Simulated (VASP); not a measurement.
# LiCl (Fm-3m) in VASP: notebook

LiCl is run at these levels: r2SCAN; tasks: single point.

All numbers are computed with VASP 6.6.1; they aren't measurements. Logs are shortened: lines on timing, memory, paths and dates and some standing lists are left out, and cuts for length are marked.

### Step 1. The cell of the first run

Symmetry: Fm-3m, No. 225, cubic system. The conventional cell has a = 5.112 Å, b = 5.112 Å, c = 5.112 Å, α = 90.00°, β = 90.00°, γ = 90.00°. Li (site symmetry m-3m) has 6 Cl at 2.56 Å within 3.4 Å. Within 3.4 Å of Cl (site symmetry m-3m) lie 6 Li at 2.56 Å.

### Step 2. Single point, r2SCAN

POSCAR

```
LiCl
1.0
    0.0000000000      2.5562025769      2.5562025769
    2.5562025769      0.0000000000      2.5562025769
    2.5562025769      2.5562025769      0.0000000000
Li Cl
1 1
Direct
    0.0000000000      0.0000000000      0.0000000000
    0.5000000000      0.5000000000      0.5000000000
```

INCAR.step1

```
SYSTEM = LiCl
  PREC = Accurate
  ENCUT = 830
  ISMEAR = 0
  SIGMA = 0.02
  LREAL = .FALSE.
  LASPH = .TRUE.
  NELM = 120
  NBANDS = 12
  GGA = PE
  ALGO = Normal
  EDIFF = 1E-5
  LWAVE = .TRUE.
  LCHARG = .FALSE.
  GGA_COMPAT = .FALSE.
```

INCAR.step2

```
SYSTEM = LiCl
  PREC = Accurate
  ENCUT = 830
  EDIFF = 1E-6
  ISMEAR = 0
  SIGMA = 0.02
  LREAL = .FALSE.
  LASPH = .TRUE.
  NELM = 120
  ALGO = Normal
  ISIF = 2
  LWAVE = .FALSE.
  LCHARG = .TRUE.
  METAGGA = R2SCAN
  LMIXTAU = .TRUE.
  LELF = .TRUE.
  LVHAR = .TRUE.
  NBANDS = 12
  ISTART = 1
  GGA_COMPAT = .FALSE.
```

KPOINTS

```
regular mesh
0
G
  8 8 8
  0 0 0
```

Potentials or basis: VASP PAW PBE potentials, release 64 (Li_sv, Cl).

The run is started by

```
> cat potpaw_PBE.64/Li_sv/POTCAR potpaw_PBE.64/Cl/POTCAR > POTCAR
> cp INCAR.step1 INCAR
> mpirun -np 1 vasp_std > vasp.out
> cp INCAR.step2 INCAR
> mpirun -np 1 vasp_std > vasp.out
```

OUTCAR:

```text
SYSTEM = LiCl
   PREC = Accurate
   ENCUT = 830
   EDIFF = 1E-6
   ISMEAR = 0
   LREAL = .FALSE.
   LASPH = .TRUE.
   NELM = 120
   ISIF = 2
   METAGGA = R2SCAN
   ISTART = 1

 ion  position               nearest neighbor table
   1  0.000  0.000  0.000-   2 2.56   2 2.56   2 2.56   2 2.56   2 2.56   2 2.56
   2  0.500  0.500  0.500-   1 2.56   1 2.56   1 2.56   1 2.56   1 2.56   1 2.56

  LATTYP: Found a face centered cubic cell.
 ALAT       =     5.1124051538

  Lattice vectors:

 A1 = (   0.0000000000,   2.5562025769,   2.5562025769)
 A2 = (   2.5562025769,   0.0000000000,   2.5562025769)
 A3 = (   2.5562025769,   2.5562025769,   0.0000000000)

Analysis of symmetry for initial positions (statically):
=====================================================================
 Subroutine PRICEL returns:
 Original cell was already a primitive cell.

 Routine SETGRP: Setting up the symmetry group for a
 face centered cubic supercell.

 Subroutine GETGRP returns: Found 48 space group operations
 (whereof 48 operations were pure point group operations)
 out of a pool of 48 trial point group operations.

The static configuration has the point symmetry O_h .

Analysis of symmetry for dynamics (positions and initial velocities):
=====================================================================
 Subroutine PRICEL returns:
 Original cell was already a primitive cell.

 Routine SETGRP: Setting up the symmetry group for a
 face centered cubic supercell.

 Subroutine GETGRP returns: Found 48 space group operations
 (whereof 48 operations were pure point group operations)
 out of a pool of 48 trial point group operations.

The dynamic configuration has the point symmetry O_h .

 Subroutine INISYM returns: Found 48 space group operations
 (whereof 48 operations are pure point group operations),
 and found     1 'primitive' translations

----------------------------------------------------------------------------------------

                                     Primitive cell

  volume of cell :      33.4053

  direct lattice vectors                    reciprocal lattice vectors
     0.000000000  2.556202577  2.556202577    -0.195602651  0.195602651  0.195602651
     2.556202577  0.000000000  2.556202577     0.195602651 -0.195602651  0.195602651
     2.556202577  2.556202577  0.000000000     0.195602651  0.195602651 -0.195602651

  length of vectors
     3.615016352  3.615016352  3.615016352     0.338793729  0.338793729  0.338793729

  position of ions in fractional coordinates (direct lattice)
     0.000000000  0.000000000  0.000000000
     0.500000000  0.500000000  0.500000000

  ion indices of the primitive-cell ions
   primitive index   ion index
                 1           1
                 2           2

----------------------------------------------------------------------------------------

 KPOINTS: regular mesh

Automatic generation of k-mesh.
 Grid dimensions read from file:
 generate k-points for:    8    8    8

 Generating k-lattice:

  Cartesian coordinates                     Fractional coordinates (reciprocal lattice)
    -0.024450331  0.024450331  0.024450331     0.125000000  0.000000000  0.000000000
     0.024450331 -0.024450331  0.024450331     0.000000000  0.125000000  0.000000000
     0.024450331  0.024450331 -0.024450331     0.000000000  0.000000000  0.125000000

  Length of vectors
     0.042349216  0.042349216  0.042349216

  Shift w.r.t. Gamma in fractional coordinates (k-lattice)
     0.000000000  0.000000000  0.000000000

 Subroutine IBZKPT returns following result:
 ===========================================

 Found     29 irreducible k-points:

 Following reciprocal coordinates:
            Coordinates               Weight
  0.000000  0.000000  0.000000      1.000000
  0.125000  0.000000  0.000000      8.000000
  0.250000  0.000000  0.000000      8.000000
  0.375000  0.000000  0.000000      8.000000
  0.500000  0.000000  0.000000      4.000000
  0.125000  0.125000  0.000000      6.000000
[... 16 lines left out ...]
  0.500000  0.250000  0.125000     48.000000
 -0.375000  0.250000  0.125000     24.000000
 [... further k-points ...]
   k-points           NKPTS =     29   k-points in BZ     NKDIM =     29   number of bands    NBANDS=     12
   number of dos      NEDOS =    301   number of ions     NIONS =      2
   total plane-waves  NPLWV =  46656
   dimension x,y,z NGX =    36 NGY =   36 NGZ =   36
   dimension x,y,z NGXF=    72 NGYF=   72 NGZF=   72
   ions per type =               1   1
   NGX,Y,Z   is equivalent  to a cutoff of  16.56, 16.56, 16.56 a.u.
   NGXF,Y,Z  is equivalent  to a cutoff of  33.11, 33.11, 33.11 a.u.
 SYSTEM =  LiCl
   PREC   = accura    normal or accurate (medium, high low for compatibility)
   ISTART =      1    job   : 0-new  1-cont  2-samecut
   ICHARG =      0    charge: 1-file 2-atom 10-const
   ISPIN  =      1    spin polarized calculation?
   LNONCOLLINEAR =      F non collinear calculations
   LSORBIT =      F    spin-orbit coupling
   LASPH  =      T    aspherical Exc in radial PAW
   ENCUT  =  830.0 eV  61.00 Ry    7.81 a.u.   8.49  8.49  8.49*2*pi/ulx,y,z
   NELM   =    120;   NELMIN=  2; NELMDL=  0     # of ELM steps
   EDIFF  = 0.1E-05   stopping-criterion for ELM
   LREAL  =      F    real-space projection
   EDIFFG = 0.1E-04   stopping-criterion for IOM
   NSW    =      0    number of steps for IOM
   IBRION =     -1    ionic relax: 0-MD 1-quasi-New 2-CG
   NFREE  =      0    steps in history (QN), initial steepest desc. (CG)
   ISIF   =      2    stress and relaxation
   ISYM   =      2    0-nonsym 1-usesym 2-fastsym
   POTIM  = 0.5000    time-step for ionic-motion
   TEBEG  =    0.0;   TEEND  =   0.0 temperature during run
   PSTRESS=    0.0 pullay stress
   NELECT =      10.0000    total number of electrons
   NUPDOWN=      -1.0000    fix difference up-down
   EMIN   =  10.00;   EMAX   =-10.00  energy-range for DOS
   EFERMI =   0.00;   METHOD = LEGACY
   ISMEAR =     0;   SIGMA  =   0.02  broadening in eV -4-tet -1-fermi 0-gaus
   EFERMI_NEDOS =   21; number of points for ismear=-14 and -15
   IALGO  =     38    algorithm
   IMIX   =      4    mixing-type and parameters
     AMIX     =   0.40;   BMIX     =  1.00
     AMIX_MAG =   1.60;   BMIX_MAG =  1.00
  volume/ion in A,a.u.               =      16.70       112.72
  Fermi-wavevector in a.u.,A,eV,Ry     =   1.095140  2.069514 16.317891  1.199331
  Thomas-Fermi vector in A             =   2.231458
   LORBIT       =      0    0 simple, 1 ext, 2 COOP (PROOUT), +10 PAW based schemes
   METAGGA = R2SCAN    functional components
   LHFCALC =     F    Hartree Fock is set to
   AEXX    =    0.0000 exact exchange contribution
   IVDW    =     0    specifies the selected vdW correction
   LEPSILON=     F    determine dielectric tensor
   LRPA    =     F    only Hartree local field effects (RPA)
 non-spin polarized calculation
 Gauss-broadening in eV      SIGMA  =   0.02
  energy-cutoff  :      830.00
  volume of cell :       33.41
 maximum number of plane-waves:      1839
 NGX is ok and might be reduce to    36

 number of electron      10.0000002 magnetization

 Free energy of the ion-electron system (eV)
  ---------------------------------------------------
  ext. energy  EPLUGINS =         0.00000000
  ---------------------------------------------------
  free energy    TOTEN  =       -12.58836453 eV

  energy without entropy =      -12.58836453  energy(sigma->0) =      -12.58836453

 E-fermi :   0.3755     XC(G=0):  -9.2086

 val. band max:        0.2628680792   @ k =   0.0000   0.0000   0.0000
 cond. band min:       7.6202874116   @ k =   0.0000   0.0000   0.0000
 fundamental gap:      7.3574193324
 Fermi energy:         0.3754501456

 k-point     1 :       0.0000    0.0000    0.0000
  band No.  band energies     occupation
      1     -44.5260      2.00000
      2     -13.7564      2.00000
      3       0.2629      2.00000
      4       0.2629      2.00000
      5       0.2629      2.00000
      6       7.6203      0.00000
      7      12.9356      0.00000
      8      12.9356      0.00000
      9      12.9356      0.00000
     10      15.6703      0.00000
     11      15.6703      0.00000
     12      16.1741      0.00000

 k-point     2 :       0.1250    0.0000    0.0000
  band No.  band energies     occupation
      1     -44.5256      2.00000
      2     -13.6772      2.00000
      3      -0.2637      2.00000
      4       0.2186      2.00000
      5       0.2186      2.00000
      6       8.0700      0.00000
      7      12.2032      0.00000
      8      12.9135      0.00000
      9      12.9135      0.00000
     10      14.2644      0.00000
     11      14.2644      0.00000
     12      16.6017      0.00000

 k-point     3 :       0.2500    0.0000    0.0000
  band No.  band energies     occupation
      1     -44.5246      2.00000
      2     -13.4754      2.00000
      3      -1.3406      2.00000
      4       0.1170      2.00000
      5       0.1170      2.00000
      6       8.4009      0.00000
      7      11.8114      0.00000
      8      11.8114      0.00000
      9      12.1929      0.00000
     10      15.0633      0.00000
     11      15.0633      0.00000
     12      17.1668      0.00000
[... 286 lines left out ...]
 k-point    23 :       0.5000    0.2500    0.1250
  band No.  band energies     occupation
      1     -44.5231      2.00000
      2     -13.1210      2.00000
      3      -2.1037      2.00000
      4      -0.9819      2.00000
      5      -0.2505      2.00000
      6       9.5143      0.00000
      7      10.4970      0.00000
      8      11.4911      0.00000
      9      12.6727      0.00000
     10      15.7408      0.00000
     11      18.8627      0.00000
     12      19.3617      0.00000

 k-point    24 :      -0.3750    0.2500    0.1250
  band No.  band energies     occupation
      1     -44.5228      2.00000
      2     -13.0385      2.00000
      3      -2.3463      2.00000
      4      -1.0791      2.00000
      5      -0.3419      2.00000
      6       9.3052      0.00000
      7      10.4402      0.00000
      8      11.7144      0.00000
      9      13.0825      0.00000
     10      16.8104      0.00000
     11      17.6594      0.00000
     12      19.5202      0.00000

 [... further k-points ...]

------------------------ aborting loop because EDIFF is reached ----------------------------------------

  FORCE on cell =-STRESS in cart. coord.  units (eV):
  Direction    XX          YY          ZZ          XY          YZ          ZX
  --------------------------------------------------------------------------------------
  -------------------------------------------------------------------------------------
  Total       -0.1005290     -0.1005290     -0.1005290     -0.0000000      0.0000000      0.0000000
  in kB       -4.8215433     -4.8215433     -4.8215433     -0.0000000      0.0000000      0.0000000
  external PRESSURE =      -4.8215433 kB  Pullay stress =       0.0000000 kB

 VOLUME and BASIS-vectors are now :
 -----------------------------------------------------------------------------
  energy-cutoff  :      830.00
  volume of cell :       33.41
      direct lattice vectors                 reciprocal lattice vectors
     0.000000000  2.556202577  2.556202577    -0.195602651  0.195602651  0.195602651
     2.556202577  0.000000000  2.556202577     0.195602651 -0.195602651  0.195602651
     2.556202577  2.556202577  0.000000000     0.195602651  0.195602651 -0.195602651

 POSITION                                       TOTAL-FORCE (eV/Angst)
 -----------------------------------------------------------------------------------
      0.00000      0.00000      0.00000        -0.000000      0.000000     -0.000000
      2.55620      2.55620      2.55620         0.000000     -0.000000      0.000000
 -----------------------------------------------------------------------------------
    total drift:                                0.000000      0.000000      0.000000

  FREE ENERGIE OF THE ION-ELECTRON SYSTEM (eV)
  ---------------------------------------------------
  free  energy   TOTEN  =       -12.5883645256 eV

  energy  without entropy=      -12.5883645256  energy(sigma->0) =      -12.58836453
```

It took 81 s on 1 thread of Intel Xeon 8481C, shared host; peak memory 0.21 GiB.

What came out:

```
Free energy            : -12.5884 eV
Pressure               : -0.5 GPa
Band gap on the k mesh : 7.36 eV
```

Levels at points of the mesh, in eV from the valence-band top:
```
           k point  band 1  band 2  band 3  band 4  band 5  band 6  band 7  band 8  band 9  band 10
(0.00, 0.00, 0.00)  -44.79  -14.02    0.00    0.00    0.00    7.36   12.67   12.67   12.67    15.41
(0.50, 0.00, 0.00)  -44.79  -13.42   -2.88   -0.28   -0.28    7.55   10.31   10.31   14.31    18.07
(0.50, 0.50, 0.00)  -44.79  -13.16   -2.98   -1.14   -1.14    8.79    8.92   13.66   15.49    15.49
```

Caveat: the PAW data sets were made with another functional, which shifts forces and pressure a little. A k mesh can miss the band edges.

### Step 3. Single point, r2SCAN, collinear spin

POSCAR is that of step 2.

INCAR.step1

```
PREC = Accurate
ENCUT = 830
ISMEAR = 0
SIGMA = 0.02
LREAL = False
LASPH = True
NELM = 200
ISPIN = 2
MAGMOM = 2 -2
NBANDS = 16
GGA = PE
ALGO = Normal
EDIFF = 1E-5
LWAVE = True
LCHARG = False
GGA_COMPAT = False
```

INCAR.step2

```
PREC = Accurate
ENCUT = 830
EDIFF = 1E-6
ISMEAR = 0
SIGMA = 0.02
LREAL = False
LASPH = True
NELM = 200
ALGO = Normal
ISIF = 2
LWAVE = False
LCHARG = False
ISPIN = 2
MAGMOM = 2 -2
LORBIT = 11
METAGGA = R2SCAN
LMIXTAU = True
NBANDS = 16
ISTART = 1
GGA_COMPAT = False
```

KPOINTS

```
regular mesh
0
Gamma
  8 8 8
```

Potentials or basis: VASP PAW PBE potentials, release 64 (Li_sv, Cl).

The run is started by

```
> cat potpaw_PBE.64/Li_sv/POTCAR potpaw_PBE.64/Cl/POTCAR > POTCAR
> cp INCAR.step1 INCAR
> mpirun -np 1 vasp_std > vasp.out
> cp INCAR.step2 INCAR
> mpirun -np 1 vasp_std > vasp.out
```

Run time: 4.1 min. Hardware: 1 thread of Intel Xeon 8481C, shared host; peak memory 0.28 GiB.

Results (log left out):

```
Free energy                                           : -12.5884 eV
Pressure                                              : -0.5 GPa
Band gap on the k mesh                                : 7.36 eV
Net moment                                            : 0.00 μB per cell
Valence electrons inside the program's atomic spheres : Li 2.01; Cl 5.22
```

Levels at points of the mesh, in eV from the valence-band top:
Spin up:
| k point | band 1 | band 2 | band 3 | band 4 | band 5 | band 6 | band 7 | band 8 | band 9 | band 10 |
| --- | --- | --- | --- | --- | --- | --- | --- | --- | --- | --- |
| (0.00, 0.00, 0.00) | -44.79 | -14.02 | 0.00 | 0.00 | 0.00 | 7.36 | 12.67 | 12.67 | 12.67 | 15.41 |
| (0.50, 0.00, 0.00) | -44.79 | -13.42 | -2.88 | -0.28 | -0.28 | 7.55 | 10.31 | 10.31 | 14.31 | 18.07 |
| (0.50, 0.50, 0.00) | -44.79 | -13.16 | -2.98 | -1.14 | -1.14 | 8.79 | 8.92 | 13.66 | 15.49 | 15.49 |
Spin down:
```
           k point  band 2  band 3  band 4  band 5  band 6  band 7  band 8  band 9
(0.00, 0.00, 0.00)  -14.02    0.00    0.00    0.00    7.36   12.67   12.67   12.67
(0.50, 0.00, 0.00)  -13.42   -2.88   -0.28   -0.28    7.55   10.31   10.31   14.31
(0.50, 0.50, 0.00)  -13.16   -2.98   -1.14   -1.14    8.79    8.92   13.66   15.49
```

Caveat: the PAW data sets were made with another functional, which shifts forces and pressure a little. r2SCAN opens gaps a little over a GGA but as a rule still falls short of measured ones.
